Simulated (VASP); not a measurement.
# BiN (P-6m2) in VASP: notebook

Runs on BiN. Level: PBE. Tasks: relaxation of cell and atoms, single point.

All numbers are computed with VASP 6.6.1; they aren't measurements. Logs are shortened: lines on timing, memory, paths and dates and some standing lists are left out, and cuts for length are marked.

## (1) The cell of the first run

It takes space group P-6m2 (No. 187, hexagonal). Conventional cell: a = 3.464 Å, b = 3.464 Å, c = 3.301 Å, α = 90.00°, β = 90.00°, γ = 120.00°. Bi (site symmetry -6m2) has 6 N at 2.59 Å and 8 Bi at 3.30 to 3.46 Å within 3.5 Å. N (site symmetry -6m2) has 6 Bi at 2.59 Å and 8 N at 3.30 to 3.46 Å within 3.5 Å.

The cell was generated, and may not be a known phase.

## (2) Relaxation of cell and atoms, PBE

INCAR

```
PREC     = Accurate       # precision mode
ENCUT    = 600            # plane-wave cutoff, eV
EDIFF    = 1E-7           # SCF threshold, eV
ISMEAR   = 0              # smearing method
SIGMA    = 0.1            # smearing width, eV
LREAL    = False          # projectors in reciprocal space
LASPH    = True           # aspherical terms in the spheres
NELM     = 100            # most SCF steps
ALGO     = Normal         # electronic algorithm
ISIF     = 3              # what is computed and relaxed
LWAVE    = False          # write WAVECAR
LCHARG   = False          # write CHGCAR
GGA      = PE             # functional
IBRION   = 2              # ionic algorithm
NSW      = 90             # ionic steps
EDIFFG   = -0.04          # ionic threshold
```

KPOINTS

```
Automatic mesh
0
Gamma
  6 6 6
```

POSCAR

```
BiN
1.0
    3.4637891433      0.0000000000      0.0000000000
   -1.7318945716      2.9997293914      0.0000000000
    0.0000000000      0.0000000000      3.3006017693
Bi N
1 1
Direct
    0.0000000000      0.0000000000      0.5000000000
    0.6666666667      0.3333333333      0.0000000000
```

Potentials or basis: VASP PAW PBE potentials, release 64 (Bi_d, N).

Started as:

```console
cat potpaw_PBE.64/Bi_d/POTCAR potpaw_PBE.64/N/POTCAR > POTCAR
mpirun -np 1 vasp_std > vasp.out
```

OUTCAR:

```text
PREC = Accurate
   ENCUT = 600
   EDIFF = 1E-7
   ISMEAR = 0
   LREAL = False
   LASPH = True
   NELM = 100
   ISIF = 3
   GGA = PE
   IBRION = 2
   NSW = 90
   EDIFFG = -0.04

 ion  position               nearest neighbor table
   1  0.000  0.000  0.500-   2 2.59   2 2.59   2 2.59   2 2.59   2 2.59   2 2.59
   2  0.667  0.333  0.000-   1 2.59   1 2.59   1 2.59   1 2.59   1 2.59   1 2.59

  LATTYP: Found a hexagonal cell.
 ALAT       =     3.4637891433
 C/A-ratio  =     0.9528876132

  Lattice vectors:

 A1 = (   3.4637891433,   0.0000000000,   0.0000000000)
 A2 = (  -1.7318945716,   2.9997293914,   0.0000000000)
 A3 = (   0.0000000000,   0.0000000000,   3.3006017693)

Analysis of symmetry for initial positions (statically):
=====================================================================
 Subroutine PRICEL returns:
 Original cell was already a primitive cell.

 Routine SETGRP: Setting up the symmetry group for a
 hexagonal supercell.

 Subroutine GETGRP returns: Found 12 space group operations
 (whereof 12 operations were pure point group operations)
 out of a pool of 24 trial point group operations.

The static configuration has the point symmetry D_3h.

Analysis of symmetry for dynamics (positions and initial velocities):
=====================================================================
 Subroutine PRICEL returns:
 Original cell was already a primitive cell.

 Routine SETGRP: Setting up the symmetry group for a
 hexagonal supercell.

 Subroutine GETGRP returns: Found 12 space group operations
 (whereof 12 operations were pure point group operations)
 out of a pool of 24 trial point group operations.

The dynamic configuration has the point symmetry D_3h.

 Subroutine INISYM returns: Found 12 space group operations
 (whereof 12 operations are pure point group operations),
 and found     1 'primitive' translations

----------------------------------------------------------------------------------------

                                     Primitive cell

  volume of cell :      34.2947

  direct lattice vectors                    reciprocal lattice vectors
     3.463789143  0.000000000  0.000000000     0.288701176  0.166681702  0.000000000
    -1.731894572  2.999729391  0.000000000     0.000000000  0.333363404  0.000000000
     0.000000000  0.000000000  3.300601769     0.000000000  0.000000000  0.302975054

  length of vectors
     3.463789143  3.463789143  3.300601769     0.333363404  0.333363404  0.302975054

  position of ions in fractional coordinates (direct lattice)
     0.000000000  0.000000000  0.500000000
     0.666666667  0.333333333  0.000000000

  ion indices of the primitive-cell ions
   primitive index   ion index
                 1           1
                 2           2

----------------------------------------------------------------------------------------

 KPOINTS: Automatic mesh

Automatic generation of k-mesh.
 Grid dimensions read from file:
 generate k-points for:    6    6    6

 Generating k-lattice:

  Cartesian coordinates                     Fractional coordinates (reciprocal lattice)
     0.048116863  0.027780284  0.000000000     0.166666667 -0.000000000  0.000000000
     0.000000000  0.055560567  0.000000000     0.000000000  0.166666667  0.000000000
     0.000000000  0.000000000  0.050495842     0.000000000  0.000000000  0.166666667

  Length of vectors
     0.055560567  0.055560567  0.050495842

  Shift w.r.t. Gamma in fractional coordinates (k-lattice)
     0.000000000  0.000000000  0.000000000

 Subroutine IBZKPT returns following result:
 ===========================================

 Found     28 irreducible k-points:

 Following reciprocal coordinates:
            Coordinates               Weight
  0.000000  0.000000  0.000000      1.000000
  0.166667  0.000000  0.000000      6.000000
  0.333333  0.000000  0.000000      6.000000
  0.500000  0.000000  0.000000      3.000000
  0.166667  0.166667  0.000000      6.000000
  0.333333  0.166667  0.000000     12.000000
[... 16 lines left out ...]
  0.166667  0.000000  0.500000      6.000000
  0.333333  0.000000  0.500000      6.000000
 [... further k-points ...]
   k-points           NKPTS =     28   k-points in BZ     NKDIM =     28   number of bands    NBANDS=     14
   number of dos      NEDOS =    301   number of ions     NIONS =      2
   total plane-waves  NPLWV =  21952
   dimension x,y,z NGX =    28 NGY =   28 NGZ =   28
   dimension x,y,z NGXF=    56 NGYF=   56 NGZF=   56
   ions per type =               1   1
   NGX,Y,Z   is equivalent  to a cutoff of  13.44, 13.44, 14.10 a.u.
   NGXF,Y,Z  is equivalent  to a cutoff of  26.88, 26.88, 28.21 a.u.
 SYSTEM =  unknown system
   PREC   = accura    normal or accurate (medium, high low for compatibility)
   ISTART =      0    job   : 0-new  1-cont  2-samecut
   ICHARG =      2    charge: 1-file 2-atom 10-const
   ISPIN  =      1    spin polarized calculation?
   LNONCOLLINEAR =      F non collinear calculations
   LSORBIT =      F    spin-orbit coupling
   LASPH  =      T    aspherical Exc in radial PAW
   ENCUT  =  600.0 eV  44.10 Ry    6.64 a.u.   6.92  6.92  6.59*2*pi/ulx,y,z
   NELM   =    100;   NELMIN=  2; NELMDL= -5     # of ELM steps
   EDIFF  = 0.1E-06   stopping-criterion for ELM
   LREAL  =      F    real-space projection
   EDIFFG = -.4E-01   stopping-criterion for IOM
   NSW    =     90    number of steps for IOM
   IBRION =      2    ionic relax: 0-MD 1-quasi-New 2-CG
   NFREE  =      1    steps in history (QN), initial steepest desc. (CG)
   ISIF   =      3    stress and relaxation
   ISYM   =      2    0-nonsym 1-usesym 2-fastsym
   POTIM  = 0.5000    time-step for ionic-motion
   TEBEG  =    0.0;   TEEND  =   0.0 temperature during run
   PSTRESS=    0.0 pullay stress
   NELECT =      20.0000    total number of electrons
   NUPDOWN=      -1.0000    fix difference up-down
   EMIN   =  10.00;   EMAX   =-10.00  energy-range for DOS
   EFERMI =   0.00;   METHOD = LEGACY
   ISMEAR =     0;   SIGMA  =   0.10  broadening in eV -4-tet -1-fermi 0-gaus
   EFERMI_NEDOS =   21; number of points for ismear=-14 and -15
   IALGO  =     38    algorithm
   IMIX   =      4    mixing-type and parameters
     AMIX     =   0.40;   BMIX     =  1.00
     AMIX_MAG =   1.60;   BMIX_MAG =  1.00
  volume/ion in A,a.u.               =      17.15       115.72
  Fermi-wavevector in a.u.,A,eV,Ry     =   1.367758  2.584688 25.453263  1.870762
  Thomas-Fermi vector in A             =   2.493782
   LORBIT       =      0    0 simple, 1 ext, 2 COOP (PROOUT), +10 PAW based schemes
   GGA     = PE    functional components
   LHFCALC =     F    Hartree Fock is set to
   AEXX    =    0.0000 exact exchange contribution
   IVDW    =     0    specifies the selected vdW correction
   LEPSILON=     F    determine dielectric tensor
   LRPA    =     F    only Hartree local field effects (RPA)
 conjugate gradient relaxation of ions
 non-spin polarized calculation
 Gauss-broadening in eV      SIGMA  =   0.10
  energy-cutoff  :      600.00
  volume of cell :       34.29
 maximum number of plane-waves:      1158
 NGX is ok and might be reduce to    28

--------------------------------------- Ionic step        1  -------------------------------------------

 number of electron      20.0000006 magnetization

 Free energy of the ion-electron system (eV)
  ---------------------------------------------------
  ext. energy  EPLUGINS =         0.00000000
  ---------------------------------------------------
  free energy    TOTEN  =       -10.22987196 eV

  energy without entropy =      -10.22238078  energy(sigma->0) =      -10.22612637

------------------------ aborting loop because EDIFF is reached ----------------------------------------

  FORCE on cell =-STRESS in cart. coord.  units (eV):
  Direction    XX          YY          ZZ          XY          YZ          ZX
  --------------------------------------------------------------------------------------
  -------------------------------------------------------------------------------------
  Total        0.2899831      0.2899831     -0.3985493      0.0000000      0.0000000     -0.0000000
  in kB       13.5474185     13.5474185    -18.6194123      0.0000000      0.0000000     -0.0000000
  external PRESSURE =       2.8251415 kB  Pullay stress =       0.0000000 kB

 VOLUME and BASIS-vectors are now :
 -----------------------------------------------------------------------------
  energy-cutoff  :      600.00
  volume of cell :       34.29
      direct lattice vectors                 reciprocal lattice vectors
     3.463789143  0.000000000  0.000000000     0.288701176  0.166681702  0.000000000
    -1.731894572  2.999729391  0.000000000     0.000000000  0.333363404  0.000000000
     0.000000000  0.000000000  3.300601769     0.000000000  0.000000000  0.302975054

 POSITION                                       TOTAL-FORCE (eV/Angst)
 -----------------------------------------------------------------------------------
      0.00000      0.00000      1.65030         0.000000      0.000000      0.000000
      1.73189      0.99991      0.00000        -0.000000     -0.000000      0.000000
 -----------------------------------------------------------------------------------
    total drift:                               -0.000000      0.000000      0.000000

  FREE ENERGIE OF THE ION-ELECTRON SYSTEM (eV)
  ---------------------------------------------------
  free  energy   TOTEN  =       -10.2298719575 eV

  energy  without entropy=      -10.2223807796  energy(sigma->0) =      -10.22612637

--------------------------------------- Ionic step        2  -------------------------------------------

 number of electron      20.0000004 magnetization

 Free energy of the ion-electron system (eV)
  ---------------------------------------------------
  ext. energy  EPLUGINS =         0.00000000
  ---------------------------------------------------
  free energy    TOTEN  =       -10.23374602 eV

  energy without entropy =      -10.22560572  energy(sigma->0) =      -10.22967587

 E-fermi :   8.2894     XC(G=0): -11.1540

 val. band max:        8.2863160951   @ k =   0.1667   0.1667   0.1667
 cond. band min:       8.3209212846   @ k =   0.0000   0.0000   0.5000
 fundamental gap:      0.0346051895
 Fermi energy:         8.2893739414

 k-point     1 :       0.0000    0.0000    0.0000
  band No.  band energies     occupation
      1     -14.8262      2.00000
      2     -14.6839      2.00000
      3     -14.6839      2.00000
      4     -14.5057      2.00000
      5     -14.5057      2.00000
      6      -7.7335      2.00000
      7       0.6232      2.00000
      8       5.8717      2.00000
      9       6.8102      2.00000
     10       6.8102      2.00000
     11      12.9563      0.00000
     12      12.9563      0.00000
     13      15.6853      0.00000
     14      15.7966      0.00000

 k-point     2 :       0.1667    0.0000    0.0000
  band No.  band energies     occupation
      1     -14.8091      2.00000
      2     -14.6904      2.00000
      3     -14.6464      2.00000
      4     -14.5229      2.00000
      5     -14.5095      2.00000
      6      -7.3541      2.00000
      7       0.0488      2.00000
      8       6.1713      2.00000
      9       6.3563      2.00000
     10       6.6502      2.00000
[... 362 lines left out ...]
 k-point    24 :       0.3333    0.0000    0.5000
  band No.  band energies     occupation
      1     -14.6990      2.00000
      2     -14.6905      2.00000
      3     -14.6124      2.00000
      4     -14.5604      2.00000
      5     -14.4843      2.00000
      6      -4.5064      2.00000
      7      -2.0236      2.00000
      8       3.8883      2.00000
      9       4.8567      2.00000
     10       7.2375      2.00000
     11      11.2294      0.00000
     12      11.3287      0.00000
     13      11.5403      0.00000
     14      16.7328      0.00000

 [... further k-points ...]

------------------------ aborting loop because EDIFF is reached ----------------------------------------

  FORCE on cell =-STRESS in cart. coord.  units (eV):
  Direction    XX          YY          ZZ          XY          YZ          ZX
  --------------------------------------------------------------------------------------
  -------------------------------------------------------------------------------------
  Total        0.0593681      0.0593681      0.0776148      0.0000000     -0.0000000      0.0000000
  in kB        2.7617080      2.7617080      3.6105148      0.0000000     -0.0000000      0.0000000
  external PRESSURE =       3.0446436 kB  Pullay stress =       0.0000000 kB

 VOLUME and BASIS-vectors are now :
 -----------------------------------------------------------------------------
  energy-cutoff  :      600.00
  volume of cell :       34.44
      direct lattice vectors                 reciprocal lattice vectors
     3.488017573  0.000000000 -0.000000000     0.286695803  0.165523899  0.000000000
    -1.744008786  3.020711827  0.000000000    -0.000000000  0.331047798 -0.000000000
    -0.000000000  0.000000000  3.268871309     0.000000000 -0.000000000  0.305915989

 POSITION                                       TOTAL-FORCE (eV/Angst)
 -----------------------------------------------------------------------------------
     -0.00000      0.00000      1.63444         0.000000      0.000000      0.000000
      1.74401      1.00690     -0.00000        -0.000000     -0.000000     -0.000000
 -----------------------------------------------------------------------------------
    total drift:                               -0.000000      0.000000      0.000000

  FREE ENERGIE OF THE ION-ELECTRON SYSTEM (eV)
  ---------------------------------------------------
  free  energy   TOTEN  =       -10.2337460193 eV

  energy  without entropy=      -10.2256057210  energy(sigma->0) =      -10.22967587

 reached required accuracy - stopping structural energy minimisation
```

Run time: 12 s. Hardware: 1 thread of Intel Xeon 6975P-C (Granite Rapids), shared host; peak memory 0.16 GiB.

Results:

| Quantity | Value |
| --- | --- |
| Free energy | -10.2337 eV |
| Relaxed volume | 17.22 Å³/atom |
| Relaxed cell | a = 3.488 Å, b = 3.488 Å, c = 3.269 Å, α = 90.00°, β = 90.00°, γ = 120.00° |
| Space group after relaxing (to 0.1 Å) | P-6m2 (No. 187) |
| Energy gained by relaxing | 1.9 meV/atom |
| Ionic steps | 2 |
| Pressure after relaxing | 0.3 GPa |
| Band gap on the k mesh | zero (bands 10 and 11 overlap by 2.50 eV) |

Stress tensor (GPa, compression positive):
```
0.28 0.00 0.00
0.00 0.28 0.00
0.00 0.00 0.36
```

Step by step:
```tsv
step	energy change (eV)	largest force (eV/Å)	pressure (GPa)	volume (Å³)
1	0.0000	0.0000	0.28	34.29
2	-0.0039	0.0000	0.30	34.44
```

Final structure:
```cif
data_structure
_symmetry_space_group_name_H-M 'P 1'
_symmetry_Int_Tables_number 1
_cell_length_a 3.4880
_cell_length_b 3.4880
_cell_length_c 3.2689
_cell_angle_alpha 90.000
_cell_angle_beta 90.000
_cell_angle_gamma 120.000
_cell_volume 34.44
loop_
_atom_site_label
_atom_site_type_symbol
_atom_site_fract_x
_atom_site_fract_y
_atom_site_fract_z
_atom_site_occupancy
Bi1 Bi 0.00000 0.00000 0.50000 1
N1 N 0.66667 0.33333 0.00000 1
```

Caveat: spin-orbit coupling is left out, which moves the levels of the heavy elements.

## (3) Single point, PBE

This run uses another cell than the first one, of 17.23 Å³/atom.

INCAR

```
SYSTEM = BiN
PREC = Accurate
ENCUT = 520
EDIFF = 1E-6
ISMEAR = 0
SIGMA = 0.1
LREAL = .FALSE.
LASPH = .TRUE.
NELM = 60
ALGO = Normal
ISIF = 2
LWAVE = .FALSE.
LCHARG = .FALSE.
GGA = PE
NBANDS = 17
```

KPOINTS

```
Automatic mesh
0
G
  18 18 16
  0 0 0
```

POSCAR

```
BiN
1.0
    3.4889478101      0.0000000000      0.0000000000
   -1.7444739051      3.0215174360      0.0000000000
    0.0000000000      0.0000000000      3.2680334390
Bi N
1 1
Direct
    0.0000000000      0.0000000000      0.5000000000
    0.6666666667      0.3333333333      0.0000000000
```

Potentials or basis: VASP PAW PBE potentials, release 64 (Bi_d, N).

Started as:

```console
cat potpaw_PBE.64/Bi_d/POTCAR potpaw_PBE.64/N/POTCAR > POTCAR
mpirun -np 1 vasp_std > vasp.out
```

Run time: 57 s. Hardware: 1 thread of Intel Xeon 6975P-C (Granite Rapids), shared host; peak memory 0.3 GiB.

It converged, with:

```yaml
Free_energy: -10.2551 eV
Pressure: 0.0 GPa
Band_gap_on_the_k_mesh: zero (bands 10 and 11 overlap by 2.53 eV)
```

Levels at points of the mesh, in eV from the Fermi level:
```tsv
k point	band 6	band 7	band 8	band 9	band 10	band 11	band 12	band 13	band 14	band 15
(0.00, 0.00, 0.00)	-16.11	-7.75	-2.49	-1.56	-1.56	4.56	4.56	7.30	7.42	8.34
(0.50, 0.00, 0.00)	-13.79	-10.94	-3.09	-2.60	-1.10	1.73	5.42	5.79	7.05	13.15
(0.00, 0.00, 0.50)	-13.67	-12.03	-0.89	-0.89	-0.06	0.65	5.41	5.41	10.91	11.79
(0.50, 0.00, 0.50)	-12.55	-9.35	-5.37	-5.20	-1.20	2.57	2.62	3.10	8.59	11.73
```

Caveat: spin-orbit coupling is left out, which moves the levels of the heavy elements.

(Part 1 of 2 ends here.)

The gap in the log of VASP goes by the Fermi energy; the results here count the filled bands.